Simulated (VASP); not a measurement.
The system is SnSe2.

```
Sn Se
1.0
     3.90165    0.00000    0.00000
    -1.95083    3.31268    0.00000
     0.00000    0.00000    6.22708
Sn Se
1 2
Direct
  0.00000 0.00000 0.00000
  0.33353 0.66707 0.25143
  0.66647 0.33293 0.74857
```

This cell differs from its parent crystal: uniaxial x strain +2.0%.

Base run:

* Program: VASP 6.6.1
* Functional: PBE
* Potentials or basis: VASP PAW PBE potentials, release 64 (Sn_d, Se)
* Cutoff: 520 eV
* k mesh: 12 × 12 × 4
* Occupations: fermi-dirac, width 0.02 eV
* Spin: no spin polarisation

Its results: band gap on the k mesh 0.59 eV (least direct gap 0.93 eV); pressure 1.9 GPa; largest force 0.257 eV/Å.

Question: The run is repeated on the same cell with these changes: functional from PBE to r2SCAN; occupations from fermi-dirac, width 0.02 eV to gaussian, width 0.01 eV. What comes out?

Answer: Band gap on the k mesh 0.87 eV (least direct gap 1.33 eV); pressure 0.0 GPa; largest force 0.023 eV/Å.

Caveats: spin-orbit coupling is left out, which moves the levels of the heavy elements; semilocal functionals underestimate gaps, and a narrow one can read as zero (at least some runs); this functional lacks dispersion, which binds layers or chains, so the pressure and a relaxed spacing across them are unreliable (at least some runs); the PAW data sets were made with another functional, which shifts forces and pressure a little (at least some runs).

A k mesh can miss the band edges.

Wall-clock times with 3 atoms in the input: PBE single point, 1.9 min; r2SCAN single point, 9.6 min. They ran on one MPI rank of Intel Xeon Platinum 8488C (Sapphire Rapids). Launch command: `mpirun -np 1 vasp_std > vasp.out`. Each time covers all that its run computed. The hosts were shared with other jobs.
